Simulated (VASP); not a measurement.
Input of a VASP 6.6.1 run:

Contents of INCAR:

```
SYSTEM = TePb
PREC = Accurate
ENCUT = 520
EDIFF = 1E-6
ISMEAR = 0
SIGMA = 0.01
LREAL = .FALSE.
LASPH = .TRUE.
NELM = 100
ALGO = Normal
ISIF = 2
LWAVE = .FALSE.
LCHARG = .FALSE.
GGA = PE
NBANDS = 28
```

KPOINTS

```
regular mesh
0
G
  6 6 4
  0 0 0
```

File POSCAR:

```
TePb
1.0
    5.6384909336      0.0000000000      0.0000000000
   -2.8192454668      4.8830763875      0.0000000000
    0.0000000000      0.0000000000      6.7503721389
Pb Te
2 2
Direct
    0.3333333333      0.6666666667     -0.0620514360
    0.6666666667      0.3333333333      0.4379485640
    0.3333333333      0.6666666667      0.4370514360
    0.6666666667      0.3333333333      0.9370514360
```

Potentials or basis: VASP PAW PBE potentials, release 64 (Pb_d, Te).

Run with:

```bash
$ cat potpaw_PBE.64/Pb_d/POTCAR potpaw_PBE.64/Te/POTCAR > POTCAR
$ mpirun -np 1 vasp_std > vasp.out
```

Task: Predict the pressure.

Result: -1.5 GPa.

Task: Estimate the band gap on the k mesh.

Result: 1.19 eV.

Forces in eV/Å, atoms in the order of the input:
```
Pb   0.000  0.000  0.003
Pb   0.000  0.000  0.003
Te   0.000  0.000 -0.003
Te   0.000  0.000 -0.003
```

Caveat: the structure was generated, so it needn't be the stable form of TePb; spin-orbit coupling is left out, which moves the levels of the heavy elements. A k mesh can miss the band edges.

Cost: the PBE single point behind this (4 atoms in its input) took 62 s on one MPI rank of Intel Xeon Platinum 8488C (Sapphire Rapids). The host was shared with other jobs, which can slow a run.
